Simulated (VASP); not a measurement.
Here is a VASP 6.6.1 calculation.

Contents of INCAR:

```
SYSTEM = BaH2
PREC = Accurate ; ENCUT = 520
EDIFF = 1E-7 ; ISMEAR = -1
SIGMA = 0.05 ; LREAL = .False.
LASPH = .True. ; NELM = 100
ALGO = Normal ; ISIF = 2
LWAVE = .False. ; LCHARG = .False.
GGA = PS ; NBANDS = 36
```

Contents of KPOINTS:

```
Automatic mesh
0
Gamma
  4 7 4
  0 0 0
```

The input POSCAR:

```
BaH2
1.0
    6.8813786707      0.0000000000      0.0000000000
    0.0000000000      4.2228483951      0.0000000000
    0.0000000000      0.0000000000      7.9614065952
Ba H
4 8
Direct
    0.7397100000      0.7500000000      0.1113700000
    0.7602900000      0.2500000000      0.6113700000
    0.2397100000      0.7500000000      0.3886300000
    0.2602900000      0.2500000000      0.8886300000
    0.3540000000      0.7500000000      0.0865000000
    0.1460000000      0.2500000000      0.5865000000
    0.8540000000      0.7500000000      0.4135000000
    0.6460000000      0.2500000000      0.9135000000
    0.9570000000      0.7500000000      0.8260000000
    0.5430000000      0.2500000000      0.3260000000
    0.4570000000      0.7500000000      0.6740000000
    0.0430000000      0.2500000000      0.1740000000
```

Potentials or basis: VASP PAW PBE potentials, release 64 (Ba_sv, H).

Launch:

```sh
$ cat potpaw_PBE.64/Ba_sv/POTCAR potpaw_PBE.64/H/POTCAR > POTCAR
$ mpirun -np 1 vasp_std > vasp.out
```

(1) Predict the pressure.

(2) Predict the largest force.

Results:

(1) -2.0 GPa.

(2) 0.302 eV/Å.

Caveat: the PAW data sets were made with another functional, which shifts forces and pressure a little.

Timing: the PBEsol single point behind this (12 atoms in its input) took 5.3 min on one MPI rank of Intel Xeon Platinum 8259CL (Skylake/Cascade Lake). The host was shared with other jobs.
